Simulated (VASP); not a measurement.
# Mg3O2 in VASP: single point with PBE

Aim: the single point of Mg3O2 with PBE.

All numbers are computed with VASP 6.6.1; they aren't measurements. Logs are shortened: lines on timing, memory, paths and dates and some standing lists are left out, and cuts for length are marked.

**1. The cell of the first run**

The typed cell holds 10 atoms: a = 4.824 Å, b = 4.824 Å, c = 6.689 Å, α = 90.00°, β = 90.00°, γ = 90.00°.

The cell was generated, and may not be a known phase.

**2. Single point, PBE**

INCAR

```
SYSTEM = Mg3O2
PREC = Accurate ; ENCUT = 600
EDIFF = 1E-6 ; ISMEAR = 0
SIGMA = 0.2 ; LREAL = .FALSE.
LASPH = .TRUE. ; NELM = 120
ALGO = Normal ; ISIF = 2
LWAVE = .FALSE. ; LCHARG = .FALSE.
GGA = PE ; NBANDS = 29
GGA_COMPAT = .FALSE.
```

KPOINTS

```
Automatic mesh
0
G
  4 4 2
  0 0 0
```

POSCAR

```
Mg3O2
1.0
    4.8242970856      0.0000000000      0.0000000000
    0.0000000000      4.8242970856      0.0000000000
    0.0000000000      0.0000000000      6.6885826531
Mg O
6 4
Direct
    0.0000000000      0.5000000000      0.3866822708
    0.5000000000      0.0000000000      0.8866822708
    0.0000000000      0.5000000000      0.8503577189
    0.5000000000      0.0000000000      0.3503577189
    0.5000000000      0.5000000000      0.1185308586
    0.5000000000      0.5000000000      0.6185308586
    0.7523013761      0.0000000000      0.1185133009
    0.2476986239      0.0000000000      0.1185133009
    0.0000000000      0.7523013761      0.6185133009
    0.0000000000      0.2476986239      0.6185133009
```

Potentials or basis: VASP PAW PBE potentials, release 64 (Mg, O).

Launch:

```
cat potpaw_PBE.64/Mg/POTCAR potpaw_PBE.64/O/POTCAR > POTCAR
mpirun -np 1 vasp_std > vasp.out
```

OUTCAR:

```text
SYSTEM = Mg3O2
   PREC = Accurate
   ENCUT = 600
   EDIFF = 1E-6
   ISMEAR = 0
   LREAL = .FALSE.
   LASPH = .TRUE.
   NELM = 120
   ISIF = 2
   GGA = PE

 ion  position               nearest neighbor table
   1  0.000  0.500  0.387-   9 1.97  10 1.97   6 2.87   6 2.87   5 3.01   5 3.01   3 3.10   4 3.42
                             4 3.42   4 3.42   4 3.42   3 3.59
   2  0.500  0.000  0.887-   7 1.97   8 1.97   5 2.87   5 2.87   6 3.01   6 3.01   4 3.10   3 3.42
                             3 3.42   3 3.42   3 3.42   4 3.59
   3  0.000  0.500  0.850-   9 1.97  10 1.97   6 2.87   6 2.87   5 3.01   5 3.01   1 3.10   2 3.42
                             2 3.42   2 3.42   2 3.42   1 3.59
   4  0.500  0.000  0.350-   7 1.97   8 1.97   5 2.87   5 2.87   6 3.01   6 3.01   2 3.10   1 3.42
                             1 3.42   1 3.42   1 3.42   2 3.59
   5  0.500  0.500  0.119-   7 2.70   8 2.70   7 2.70   8 2.70   4 2.87   4 2.87   2 2.87   2 2.87
                             1 3.01   1 3.01   3 3.01   3 3.01   6 3.34   6 3.34
   6  0.500  0.500  0.619-   9 2.70  10 2.70   9 2.70  10 2.70   3 2.87   3 2.87   1 2.87   1 2.87
                             2 3.01   2 3.01   4 3.01   4 3.01   5 3.34   5 3.34
   7  0.752  0.000  0.119-   2 1.97   4 1.97   5 2.70   5 2.70
   8  0.248  0.000  0.119-   2 1.97   4 1.97   5 2.70   5 2.70
   9  0.000  0.752  0.619-   1 1.97   3 1.97   6 2.70   6 2.70
  10  0.000  0.248  0.619-   1 1.97   3 1.97   6 2.70   6 2.70

  LATTYP: Found a simple tetragonal cell.
 ALAT       =     4.8242970856
 C/A-ratio  =     1.3864367253

  Lattice vectors:

 A1 = (   4.8242970856,   0.0000000000,   0.0000000000)
 A2 = (   0.0000000000,   4.8242970856,   0.0000000000)
 A3 = (   0.0000000000,   0.0000000000,   6.6885826531)

Analysis of symmetry for initial positions (statically):
=====================================================================
 Subroutine PRICEL returns:
 Original cell was already a primitive cell.

 Routine SETGRP: Setting up the symmetry group for a
 simple tetragonal supercell.

 Subroutine GETGRP returns: Found  8 space group operations
 (whereof  4 operations were pure point group operations)
 out of a pool of 16 trial point group operations.

The static configuration has the point symmetry C_2v.
 The point group associated with its full space group is C_4v.

Analysis of symmetry for dynamics (positions and initial velocities):
=====================================================================
 Subroutine PRICEL returns:
 Original cell was already a primitive cell.

 Routine SETGRP: Setting up the symmetry group for a
 simple tetragonal supercell.

 Subroutine GETGRP returns: Found  8 space group operations
 (whereof  4 operations were pure point group operations)
 out of a pool of 16 trial point group operations.

The dynamic configuration has the point symmetry C_2v.
 The point group associated with its full space group is C_4v.

 Subroutine INISYM returns: Found  8 space group operations
 (whereof  4 operations are pure point group operations),
 and found     1 'primitive' translations

----------------------------------------------------------------------------------------

                                     Primitive cell

  volume of cell :     155.6690

  direct lattice vectors                    reciprocal lattice vectors
     4.824297086  0.000000000  0.000000000     0.207284084  0.000000000  0.000000000
     0.000000000  4.824297086  0.000000000     0.000000000  0.207284084  0.000000000
     0.000000000  0.000000000  6.688582653     0.000000000  0.000000000  0.149508506

  length of vectors
     4.824297086  4.824297086  6.688582653     0.207284084  0.207284084  0.149508506

  position of ions in fractional coordinates (direct lattice)
     0.000000000  0.500000000  0.386682271
     0.500000000  0.000000000  0.886682271
     0.000000000  0.500000000  0.850357719
     0.500000000  0.000000000  0.350357719
     0.500000000  0.500000000  0.118530859
     0.500000000  0.500000000  0.618530859
     0.752301376  0.000000000  0.118513301
     0.247698624  0.000000000  0.118513301
     0.000000000  0.752301376  0.618513301
     0.000000000  0.247698624  0.618513301

  ion indices of the primitive-cell ions
   primitive index   ion index
                 1           1
                 2           2
                 3           3
                 4           4
                 5           5
                 6           6
                 7           7
                 8           8
                 9           9
                10          10

----------------------------------------------------------------------------------------

 KPOINTS: Automatic mesh

Automatic generation of k-mesh.
 Grid dimensions read from file:
 generate k-points for:    4    4    2

 Generating k-lattice:

  Cartesian coordinates                     Fractional coordinates (reciprocal lattice)
     0.051821021  0.000000000  0.000000000     0.250000000  0.000000000  0.000000000
     0.000000000  0.051821021  0.000000000     0.000000000  0.250000000  0.000000000
     0.000000000  0.000000000  0.074754253     0.000000000  0.000000000  0.500000000

  Length of vectors
     0.051821021  0.051821021  0.074754253

  Shift w.r.t. Gamma in fractional coordinates (k-lattice)
     0.000000000  0.000000000  0.000000000

 Subroutine IBZKPT returns following result:
 ===========================================

 Found     12 irreducible k-points:

 Following reciprocal coordinates:
            Coordinates               Weight
  0.000000  0.000000  0.000000      1.000000
  0.250000  0.000000  0.000000      4.000000
  0.500000  0.000000  0.000000      2.000000
  0.250000  0.250000  0.000000      4.000000
  0.500000  0.250000  0.000000      4.000000
  0.500000  0.500000  0.000000      1.000000
  0.000000  0.000000  0.500000      1.000000
  0.250000  0.000000  0.500000      4.000000
  0.500000  0.000000  0.500000      2.000000
  0.250000  0.250000  0.500000      4.000000
  0.500000  0.250000  0.500000      4.000000
  0.500000  0.500000  0.500000      1.000000
   k-points           NKPTS =     12   k-points in BZ     NKDIM =     12   number of bands    NBANDS=     29
   number of dos      NEDOS =    301   number of ions     NIONS =     10
   total plane-waves  NPLWV =  86400
   dimension x,y,z NGX =    40 NGY =   40 NGZ =   54
   dimension x,y,z NGXF=    80 NGYF=   80 NGZF=  108
   ions per type =               6   4
   NGX,Y,Z   is equivalent  to a cutoff of  13.78, 13.78, 13.42 a.u.
   NGXF,Y,Z  is equivalent  to a cutoff of  27.57, 27.57, 26.84 a.u.
 SYSTEM =  Mg3O2
   PREC   = accura    normal or accurate (medium, high low for compatibility)
   ISTART =      0    job   : 0-new  1-cont  2-samecut
   ICHARG =      2    charge: 1-file 2-atom 10-const
   ISPIN  =      1    spin polarized calculation?
   LNONCOLLINEAR =      F non collinear calculations
   LSORBIT =      F    spin-orbit coupling
   LASPH  =      T    aspherical Exc in radial PAW
   ENCUT  =  600.0 eV  44.10 Ry    6.64 a.u.   9.64  9.64 13.36*2*pi/ulx,y,z
   NELM   =    120;   NELMIN=  2; NELMDL= -5     # of ELM steps
   EDIFF  = 0.1E-05   stopping-criterion for ELM
   LREAL  =      F    real-space projection
   EDIFFG = 0.1E-04   stopping-criterion for IOM
   NSW    =      0    number of steps for IOM
   IBRION =     -1    ionic relax: 0-MD 1-quasi-New 2-CG
   NFREE  =      0    steps in history (QN), initial steepest desc. (CG)
   ISIF   =      2    stress and relaxation
   ISYM   =      2    0-nonsym 1-usesym 2-fastsym
   POTIM  = 0.5000    time-step for ionic-motion
   TEBEG  =    0.0;   TEEND  =   0.0 temperature during run
   PSTRESS=    0.0 pullay stress
   NELECT =      36.0000    total number of electrons
   NUPDOWN=      -1.0000    fix difference up-down
   EMIN   =  10.00;   EMAX   =-10.00  energy-range for DOS
   EFERMI =   0.00;   METHOD = LEGACY
   ISMEAR =     0;   SIGMA  =   0.20  broadening in eV -4-tet -1-fermi 0-gaus
   EFERMI_NEDOS =   21; number of points for ismear=-14 and -15
   IALGO  =     38    algorithm
   IMIX   =      4    mixing-type and parameters
     AMIX     =   0.40;   BMIX     =  1.00
     AMIX_MAG =   1.60;   BMIX_MAG =  1.00
  volume/ion in A,a.u.               =      15.57       105.05
  Fermi-wavevector in a.u.,A,eV,Ry     =   1.004866  1.898922 13.738567  1.009756
  Thomas-Fermi vector in A             =   2.137509
   LORBIT       =      0    0 simple, 1 ext, 2 COOP (PROOUT), +10 PAW based schemes
   GGA     = PE    functional components
   LHFCALC =     F    Hartree Fock is set to
   AEXX    =    0.0000 exact exchange contribution
   IVDW    =     0    specifies the selected vdW correction
   LEPSILON=     F    determine dielectric tensor
   LRPA    =     F    only Hartree local field effects (RPA)
 non-spin polarized calculation
 Gauss-broadening in eV      SIGMA  =   0.20
  energy-cutoff  :      600.00
  volume of cell :      155.67
 maximum number of plane-waves:      5215
 NGX is ok and might be reduce to    40

 number of electron      35.9999993 magnetization

 Free energy of the ion-electron system (eV)
  ---------------------------------------------------
  ext. energy  EPLUGINS =         0.00000000
  ---------------------------------------------------
  free energy    TOTEN  =       -36.89650219 eV

  energy without entropy =      -36.85077401  energy(sigma->0) =      -36.87363810

 E-fermi :   2.5358     XC(G=0):  -9.1002

 val. band max:        2.5091766394   @ k =   0.2500   0.0000   0.5000
 cond. band min:       2.6715826906   @ k =   0.5000   0.2500   0.5000
 fundamental gap:      0.1624060512
 Fermi energy:         2.5358404844

 k-point     1 :       0.0000    0.0000    0.0000
  band No.  band energies     occupation
      1     -15.2820      2.00000
      2     -15.1412      2.00000
      3     -13.8786      2.00000
      4     -13.8786      2.00000
      5      -2.6504      2.00000
      6      -2.3319      2.00000
[... 373 lines left out ...]
     28       9.0620      0.00000
     29       9.3118      0.00000

------------------------ aborting loop because EDIFF is reached ----------------------------------------

  FORCE on cell =-STRESS in cart. coord.  units (eV):
  Direction    XX          YY          ZZ          XY          YZ          ZX
  --------------------------------------------------------------------------------------
  -------------------------------------------------------------------------------------
  Total       -0.2238894     -0.2238894     -0.1641267      0.0000000      0.0000000      0.0000000
  in kB       -2.3043151     -2.3043151     -1.6892251      0.0000000      0.0000000      0.0000000
  external PRESSURE =      -2.0992851 kB  Pullay stress =       0.0000000 kB

 VOLUME and BASIS-vectors are now :
 -----------------------------------------------------------------------------
  energy-cutoff  :      600.00
  volume of cell :      155.67
      direct lattice vectors                 reciprocal lattice vectors
     4.824297086  0.000000000  0.000000000     0.207284084  0.000000000  0.000000000
     0.000000000  4.824297086  0.000000000     0.000000000  0.207284084  0.000000000
     0.000000000  0.000000000  6.688582653     0.000000000  0.000000000  0.149508506

 POSITION                                       TOTAL-FORCE (eV/Angst)
 -----------------------------------------------------------------------------------
      0.00000      2.41215      2.58636         0.000000     -0.000000     -0.014480
      2.41215      0.00000      5.93065         0.000000     -0.000000     -0.014480
      0.00000      2.41215      5.68769         0.000000     -0.000000      0.014299
      2.41215      0.00000      2.34340         0.000000     -0.000000      0.014299
      2.41215      2.41215      0.79280         0.000000     -0.000000     -0.000365
      2.41215      2.41215      4.13709         0.000000     -0.000000     -0.000365
      3.62933      0.00000      0.79269        -0.023047     -0.000000      0.000273
      1.19497      0.00000      0.79269         0.023047     -0.000000      0.000273
      0.00000      3.62933      4.13698         0.000000     -0.023047      0.000273
      0.00000      1.19497      4.13698         0.000000      0.023047      0.000273
 -----------------------------------------------------------------------------------
    total drift:                                0.000000      0.000000     -0.001314

  FREE ENERGIE OF THE ION-ELECTRON SYSTEM (eV)
  ---------------------------------------------------
  free  energy   TOTEN  =       -36.8965021933 eV

  energy  without entropy=      -36.8507740130  energy(sigma->0) =      -36.87363810
```

It took 92 s on 1 thread of Intel Xeon (Emerald Rapids), shared host; peak memory 0.3 GiB.

Results:

- Free energy: -36.8965 eV
- Pressure: -0.2 GPa
- Largest force: 0.023 eV/Å
- Band gap on the k mesh: zero (bands 18 and 19 overlap by 0.47 eV)

Forces in eV/Å, atoms in the order of the input:
```
Mg   0.000  0.000 -0.014
Mg   0.000  0.000 -0.014
Mg   0.000  0.000  0.014
Mg   0.000  0.000  0.014
Mg   0.000  0.000  0.000
Mg   0.000  0.000  0.000
O   -0.023  0.000  0.000
O    0.023  0.000  0.000
O    0.000 -0.023  0.000
O    0.000  0.023  0.000
```

Levels at points of the mesh, in eV from the Fermi level:
| k point | band 14 | band 15 | band 16 | band 17 | band 18 | band 19 | band 20 | band 21 | band 22 | band 23 |
| --- | --- | --- | --- | --- | --- | --- | --- | --- | --- | --- |
| (0.00, 0.00, 0.00) | -2.20 | -1.89 | -1.11 | -0.48 | 0.31 | 0.31 | 2.05 | 2.05 | 3.44 | 3.44 |
| (0.50, 0.00, 0.00) | -2.42 | -2.31 | -1.48 | -1.11 | -0.74 | 0.31 | 0.94 | 2.73 | 3.09 | 3.27 |
| (0.50, 0.50, 0.00) | -2.51 | -2.18 | -1.97 | -1.32 | -0.30 | 0.56 | 0.56 | 2.37 | 2.37 | 2.83 |
| (0.00, 0.00, 0.50) | -2.39 | -2.05 | -2.05 | 0.31 | 0.31 | 1.61 | 1.61 | 1.67 | 1.67 | 4.00 |
| (0.50, 0.00, 0.50) | -2.29 | -2.12 | -1.95 | -0.59 | -0.50 | 0.31 | 1.24 | 2.11 | 2.79 | 2.94 |
| (0.50, 0.50, 0.50) | -2.61 | -2.01 | -2.01 | -0.57 | -0.57 | 0.88 | 0.88 | 1.19 | 1.19 | 4.40 |

Caveat: the k points lie up to 0.47 Å⁻¹ apart; semilocal functionals underestimate gaps, and a narrow one can read as zero.

The gap in the log of VASP goes by the Fermi energy; the results here count the filled bands.